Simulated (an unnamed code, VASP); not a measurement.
## BAs: VASP beside the unnamed code

The input POSCAR:

```
BAs
1.0
    0.0000000000      2.4875938840      2.2005638205
    2.4875938840      0.0000000000      2.2005638205
    2.4875938840      2.4875938840      0.0000000000
B As
1 1
Direct
    0.0000000000      0.0000000000      0.0000000000
    0.7500000000      0.7500000000      0.7500000000
```

Contents of INCAR.step1:

```
PREC = Accurate
ENCUT = 520
ISMEAR = 0
SIGMA = 0.05
LREAL = False
LASPH = True
NELM = 80
NBANDS = 11
GGA = PE
ALGO = Normal
EDIFF = 1E-4
LWAVE = True
LCHARG = False
```

INCAR.step2

```
PREC = Accurate
ENCUT = 520
EDIFF = 1E-6
ISMEAR = 0
SIGMA = 0.05
LREAL = False
LASPH = True
NELM = 80
ALGO = Normal
ISIF = 2
LWAVE = False
LCHARG = True
METAGGA = R2SCAN
LMIXTAU = True
LELF = True
LVHAR = True
NBANDS = 11
ISTART = 1
```

KPOINTS

```
regular mesh
0
Gamma
  10 10 10
```

Input for the unnamed code:

```yaml
crystal:
  lattice:
    - [0.0, 2.487593884, 2.2005638205]
    - [2.487593884, 0.0, 2.2005638205]
    - [2.487593884, 2.487593884, 0.0]
  atoms:
    - { symbol: B, position: [0.0, 0.0, 0.0] }
    - { symbol: As, position: [0.75, 0.75, 0.75] }
basis:
  ecutwfc: 500
kpoints:
  mp_grid: { grid: [10, 10, 10] }
hamiltonian:
  xc: r2scan
scf:
  occupations: { method: gaussian, width: 0.05 }
output:
  forces: true
  stress: true
  eigenvalues: true
```

Change from the starting cell: strain +0.040 along x and y, -0.080 along z, atoms carried along.

Alike in both runs: task single point; functional r2SCAN; k mesh 10 × 10 × 10; occupations gaussian, width 0.05 eV; no spin polarisation.

```csv
,VASP,unnamed code
version,VASP 6.6.1,unnamed code
potentials or method,"VASP PAW PBE potentials, release 64 (B, As)","scalar-relativistic, plane waves, PAW"
plane-wave cutoff (eV),520,500
valence electrons in the cell,8,18
```

The unnamed code gave:

- gap on the k mesh at the Fermi level (eV): none
- pressure (GPa): 0.5
- traceless stress, the component that is largest in VASP (GPa): 14.83

Problem. What did VASP give for the same quantities?

Solution. gap on the k mesh at the Fermi level (eV): none; pressure (GPa): 0.8; traceless stress, the component that is largest in VASP (GPa): 14.81.

VASP's potentials were made for PBE, not for r2SCAN. A gap of «none» marks a metal or a gap that the smearing closes. VASP's potentials hold 8 valence electrons a cell and the unnamed code's 18, so a difference there can come from the potentials and not from the codes.

Cost of the runs:

|  | VASP | unnamed code |
| --- | --- | --- |
| wall time | not given | 6 s |
| run on | 1 core | 2 threads |
| processor | AMD EPYC 7R13 (Zen 3) | Intel Xeon Platinum 8259CL (Skylake/Cascade Lake) |
| launch command | `mpirun -np 1 vasp_std > vasp.out` | `dft run input.yaml --threads 2 --pin off --max-ram 5120MiB --backend cpu --events-out ev --progress --plain --runs-dir out` |

Each run was timed once on a shared host, so it is rough. A run may also have computed things that aren't shown. The unnamed code was a development build. These times show the scale of the cost.
